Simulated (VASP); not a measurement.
# ZrTa2N4 (I-42m) in VASP: notebook

ZrTa2N4 is run at these levels: PBE; tasks: single point.

All numbers are computed with VASP 6.6.1; they aren't measurements. Logs are shortened: lines on timing, memory, paths and dates and some standing lists are left out, and cuts for length are marked.

## Step 1: The cell of the first run

It takes space group I-42m (No. 121, tetragonal). The conventional cell has a = 4.709 Å, b = 4.709 Å, c = 10.020 Å, α = 90.00°, β = 90.00°, γ = 90.00°. Within 2.8 Å of Zr (site symmetry -42m) lie 4 N at 2.11 Å. Ta (site symmetry -4) has 4 N at 1.99 Å within 2.6 Å. N (site symmetry m) has 2 Ta at 1.99 Å and 1 Zr at 2.11 Å within 2.6 Å.

The cell was generated, and may not be a known phase.

## Step 2: Single point, PBE

Input file INCAR:

```
SYSTEM = ZrTa2N4
PREC = Accurate
ENCUT = 600
EDIFF = 1E-6
ISMEAR = 0
SIGMA = 0.15
LREAL = .FALSE.
LASPH = .TRUE.
NELM = 120
ALGO = Normal
ISIF = 2
LWAVE = .FALSE.
LCHARG = .FALSE.
GGA = PE
NBANDS = 36
GGA_COMPAT = .FALSE.
```

Input file KPOINTS:

```
regular mesh
0
G
  4 4 4
  0 0 0
```

Input file POSCAR:

```
ZrTa2N4
1.0
   -2.3543171059      2.3543171059      5.0101286397
    2.3543171059     -2.3543171059      5.0101286397
    2.3543171059      2.3543171059     -5.0101286397
Zr Ta N
1 2 4
Direct
    0.0000000000      0.0000000000      0.0000000000
    0.2500000000      0.7500000000      0.5000000000
    0.7500000000      0.2500000000      0.5000000000
    0.3764558078      0.9054897231      0.0000000000
    0.9054897231      0.3764558078      0.0000000000
    0.0945102769      0.0945102769      0.4709660846
    0.6235441922      0.6235441922      0.5290339154
```

Potentials or basis: VASP PAW PBE potentials, release 64 (Zr_sv, Ta_pv, N).

On the command line:

```console
> cat potpaw_PBE.64/Zr_sv/POTCAR potpaw_PBE.64/Ta_pv/POTCAR potpaw_PBE.64/N/POTCAR > POTCAR
> mpirun -np 1 vasp_std > vasp.out
```

OUTCAR:

```text
SYSTEM = ZrTa2N4
   PREC = Accurate
   ENCUT = 600
   EDIFF = 1E-6
   ISMEAR = 0
   LREAL = .FALSE.
   LASPH = .TRUE.
   NELM = 120
   ISIF = 2
   GGA = PE

 ion  position               nearest neighbor table
   1  0.000  0.000  0.000-   6 2.11   5 2.11   4 2.11   7 2.11   3 3.44   2 3.44   2 3.44   3 3.44
                             2 3.44   3 3.44   3 3.44   2 3.44
   2  0.250  0.750  0.500-   7 1.99   4 1.99   5 1.99   6 1.99   3 3.33   3 3.33   3 3.33   3 3.33
                             1 3.44   1 3.44   1 3.44   1 3.44
   3  0.750  0.250  0.500-   7 1.99   5 1.99   4 1.99   6 1.99   2 3.33   2 3.33   2 3.33   2 3.33
                             1 3.44   1 3.44   1 3.44   1 3.44
   4  0.376  0.905  0.000-   3 1.99   2 1.99   1 2.11
   5  0.905  0.376  0.000-   2 1.99   3 1.99   1 2.11
   6  0.095  0.095  0.471-   2 1.99   3 1.99   1 2.11
   7  0.624  0.624  0.529-   2 1.99   3 1.99   1 2.11

  LATTYP: Found a body centered tetragonal cell.
 ALAT       =     4.7086342118
 C/A-ratio  =     2.1280602461

  Lattice vectors:

 A1 = (  -2.3543171059,   2.3543171059,   5.0101286397)
 A2 = (   2.3543171059,  -2.3543171059,   5.0101286397)
 A3 = (   2.3543171059,   2.3543171059,  -5.0101286397)

Analysis of symmetry for initial positions (statically):
=====================================================================
 Subroutine PRICEL returns:
 Original cell was already a primitive cell.

 Routine SETGRP: Setting up the symmetry group for a
 body centered tetragonal supercell.

 Subroutine GETGRP returns: Found  8 space group operations
 (whereof  8 operations were pure point group operations)
 out of a pool of 16 trial point group operations.

The static configuration has the point symmetry D_2d.

Analysis of symmetry for dynamics (positions and initial velocities):
=====================================================================
 Subroutine PRICEL returns:
 Original cell was already a primitive cell.

 Routine SETGRP: Setting up the symmetry group for a
 body centered tetragonal supercell.

 Subroutine GETGRP returns: Found  8 space group operations
 (whereof  8 operations were pure point group operations)
 out of a pool of 16 trial point group operations.

The dynamic configuration has the point symmetry D_2d.

 Subroutine INISYM returns: Found  8 space group operations
 (whereof  8 operations are pure point group operations),
 and found     1 'primitive' translations

----------------------------------------------------------------------------------------
[... 96 lines left out ...]
   NFREE  =      0    steps in history (QN), initial steepest desc. (CG)
   ISIF   =      2    stress and relaxation
   ISYM   =      2    0-nonsym 1-usesym 2-fastsym
   POTIM  = 0.5000    time-step for ionic-motion
   TEBEG  =    0.0;   TEEND  =   0.0 temperature during run
   PSTRESS=    0.0 pullay stress
   NELECT =      54.0000    total number of electrons
   NUPDOWN=      -1.0000    fix difference up-down
   EMIN   =  10.00;   EMAX   =-10.00  energy-range for DOS
   EFERMI =   0.00;   METHOD = LEGACY
   ISMEAR =     0;   SIGMA  =   0.15  broadening in eV -4-tet -1-fermi 0-gaus
   EFERMI_NEDOS =   21; number of points for ismear=-14 and -15
   IALGO  =     38    algorithm
   IMIX   =      4    mixing-type and parameters
     AMIX     =   0.40;   BMIX     =  1.00
     AMIX_MAG =   1.60;   BMIX_MAG =  1.00
  volume/ion in A,a.u.               =      15.87       107.09
  Fermi-wavevector in a.u.,A,eV,Ry     =   1.287241  2.432533 22.544705  1.656989
  Thomas-Fermi vector in A             =   2.419267
   LORBIT       =      0    0 simple, 1 ext, 2 COOP (PROOUT), +10 PAW based schemes
   GGA     = PE    functional components
   LHFCALC =     F    Hartree Fock is set to
   AEXX    =    0.0000 exact exchange contribution
   IVDW    =     0    specifies the selected vdW correction
   LEPSILON=     F    determine dielectric tensor
   LRPA    =     F    only Hartree local field effects (RPA)
 non-spin polarized calculation
 Gauss-broadening in eV      SIGMA  =   0.15
  energy-cutoff  :      600.00
  volume of cell :      111.08
 maximum number of plane-waves:      3724
   NGX = 23   NGY = 23   NGZ = 23

 number of electron      53.9999999 magnetization

 Free energy of the ion-electron system (eV)
  ---------------------------------------------------
  ext. energy  EPLUGINS =         0.00000000
  ---------------------------------------------------
  free energy    TOTEN  =       -71.58916292 eV

  energy without entropy =      -71.54065901  energy(sigma->0) =      -71.56491097

 E-fermi :   5.2124     XC(G=0): -10.3538

 val. band max:        5.1797791878   @ k =   0.5000   0.0000  -0.0000
 cond. band min:       5.2512834070   @ k =  -0.2500   0.2500   0.0000
 fundamental gap:      0.0715042192
 Fermi energy:         5.2124484723

 k-point     1 :       0.0000    0.0000    0.0000
  band No.  band energies     occupation
      1     -44.5175      2.00000
      2     -30.6132      2.00000
      3     -30.6132      2.00000
      4     -30.4837      2.00000
      5     -30.4141      2.00000
      6     -30.3674      2.00000
[... 496 lines left out ...]
     35       8.8940      0.00000
     36       8.9718      0.00000

------------------------ aborting loop because EDIFF is reached ----------------------------------------

  FORCE on cell =-STRESS in cart. coord.  units (eV):
  Direction    XX          YY          ZZ          XY          YZ          ZX
  --------------------------------------------------------------------------------------
  -------------------------------------------------------------------------------------
  Total        0.2777141      0.2777141      0.3109092      0.0000000      0.0000000      0.0000000
  in kB        4.0056202      4.0056202      4.4844109      0.0000000      0.0000000      0.0000000
  external PRESSURE =       4.1652171 kB  Pullay stress =       0.0000000 kB

 VOLUME and BASIS-vectors are now :
 -----------------------------------------------------------------------------
  energy-cutoff  :      600.00
  volume of cell :      111.08
      direct lattice vectors                 reciprocal lattice vectors
    -2.354317106  2.354317106  5.010128640     0.000000000  0.212375809  0.099797837
     2.354317106 -2.354317106  5.010128640     0.212375809  0.000000000  0.099797837
     2.354317106  2.354317106 -5.010128640     0.212375809  0.212375809  0.000000000

 POSITION                                       TOTAL-FORCE (eV/Angst)
 -----------------------------------------------------------------------------------
      0.00000      0.00000      0.00000        -0.000000     -0.000000     -0.000000
      2.35432      0.00000      2.50506        -0.000000     -0.000000     -0.000000
      0.00000      2.35432      2.50506        -0.000000     -0.000000     -0.000000
      1.24551     -1.24551      6.42271         0.003256     -0.003256     -0.062905
     -1.24551      1.24551      6.42271        -0.003256      0.003256     -0.062905
      1.10880      1.10880     -1.41258        -0.003256     -0.003256      0.062905
      1.24551      1.24551      3.59755         0.003256      0.003256      0.062905
 -----------------------------------------------------------------------------------
    total drift:                                0.000001      0.000001      0.000001

  FREE ENERGIE OF THE ION-ELECTRON SYSTEM (eV)
  ---------------------------------------------------
  free  energy   TOTEN  =       -71.5891629223 eV

  energy  without entropy=      -71.5406590122  energy(sigma->0) =      -71.56491097
```

It took 1.9 min on 1 thread of Intel Xeon (Emerald Rapids), shared host; peak memory 0.35 GiB.

Results:

```yaml
Free_energy: -71.5892 eV
Pressure: 0.4 GPa
Largest_force: 0.063 eV/Å
Band_gap_on_the_k_mesh: zero (bands 27 and 28 overlap by 1.36 eV)
```

Forces in eV/Å, atoms in the order of the input:
```
Zr   0.000  0.000  0.000
Ta   0.000  0.000  0.000
Ta   0.000  0.000  0.000
N    0.003 -0.003 -0.063
N   -0.003  0.003 -0.063
N   -0.003 -0.003  0.063
N    0.003  0.003  0.063
```

Levels at points of the mesh, in eV from the Fermi level:
```tsv
k point	band 25	band 26	band 27	band 28	band 29	band 30
(0.00, 0.00, 0.00)	-2.40	-2.40	-0.52	-0.52	-0.21	0.63
(0.50, 0.00, 0.00)	-3.48	-3.04	-0.03	0.08	1.24	1.36
(0.50, 0.50, 0.00)	-3.50	-3.47	0.76	0.78	1.30	1.32
(0.50, 0.50, 0.50)	-2.42	-2.42	-0.35	-0.35	-0.14	0.73
```

Caveat: the k points lie up to 0.37 Å⁻¹ apart, too coarse for converged energies and pressures of a metal; spin-orbit coupling is left out, which moves the levels of the heavy elements.

## Step 3: Single point, PBE

Input file INCAR:

```
ALGO = Normal
EDIFF = 1E-6
ENCUT = 600
GGA = PE
GGA_COMPAT = F
ISIF = 2
ISMEAR = 0
LASPH = T
LCHARG = F
LREAL = F
LWAVE = F
NBANDS = 36
NELM = 120
PREC = Accurate
SIGMA = 0.15
```

Input file KPOINTS:

```
k-points
0
Gamma
  4 4 4
```

Input file POSCAR:

```
ZrTa2N4
1.0
   -2.3536918865      2.3536918865      5.0088308283
    2.3536918865     -2.3536918865      5.0088308283
    2.3536918865      2.3536918865     -5.0088308283
Zr Ta N
1 2 4
Direct
    0.5000000000      0.5000000000      0.0000000000
    0.7500000000      0.2500000000      0.5000000000
    0.2500000000      0.7500000000      0.5000000000
    0.1235237426      0.1235237426      0.5288342781
    0.4053105355      0.8764762574      0.0000000000
    0.5946894645      0.5946894645      0.4711657219
    0.8764762574      0.4053105355      0.0000000000
```

Potentials or basis: VASP PAW PBE potentials, release 64 (Zr_sv, Ta_pv, N).

On the command line:

```console
> cat potpaw_PBE.64/Zr_sv/POTCAR potpaw_PBE.64/Ta_pv/POTCAR potpaw_PBE.64/N/POTCAR > POTCAR
> mpirun -np 1 vasp_std > vasp.out
```

Run time: 2.5 min. Hardware: 1 thread of Intel Xeon 8481C, shared host; peak memory 0.35 GiB.

Results (log left out):

* Free energy: -71.5890 eV
* Pressure: 0.5 GPa
* Largest force: 0.057 eV/Å
* Band gap on the k mesh: zero (bands 27 and 28 overlap by 1.37 eV)

Forces in eV/Å, atoms in the order of the input:
```
Zr   0.000  0.000  0.000
Ta   0.000  0.000  0.000
Ta   0.000  0.000  0.000
N    0.001  0.001  0.057
N   -0.001  0.001 -0.057
N   -0.001 -0.001  0.057
N    0.001 -0.001 -0.057
```

Levels at points of the mesh, in eV from the Fermi level:
| k point | band 24 | band 25 | band 26 | band 27 | band 28 | band 29 | band 30 | band 31 |
| --- | --- | --- | --- | --- | --- | --- | --- | --- |
| (0.00, 0.00, 0.00) | -3.53 | -2.40 | -2.40 | -0.52 | -0.52 | -0.21 | 0.64 | 0.76 |
| (0.50, 0.00, 0.00) | -4.17 | -3.48 | -3.05 | -0.03 | 0.08 | 1.24 | 1.36 | 1.55 |
| (0.50, 0.50, 0.00) | -3.72 | -3.50 | -3.47 | 0.76 | 0.78 | 1.31 | 1.33 | 1.49 |
| (0.50, 0.50, 0.50) | -2.68 | -2.42 | -2.42 | -0.35 | -0.35 | -0.14 | 0.73 | 1.42 |

Caveat: the k points lie up to 0.37 Å⁻¹ apart, too coarse for converged energies and pressures of a metal; spin-orbit coupling is left out, which moves the levels of the heavy elements.

The gap in the log of VASP goes by the Fermi energy; the results here count the filled bands.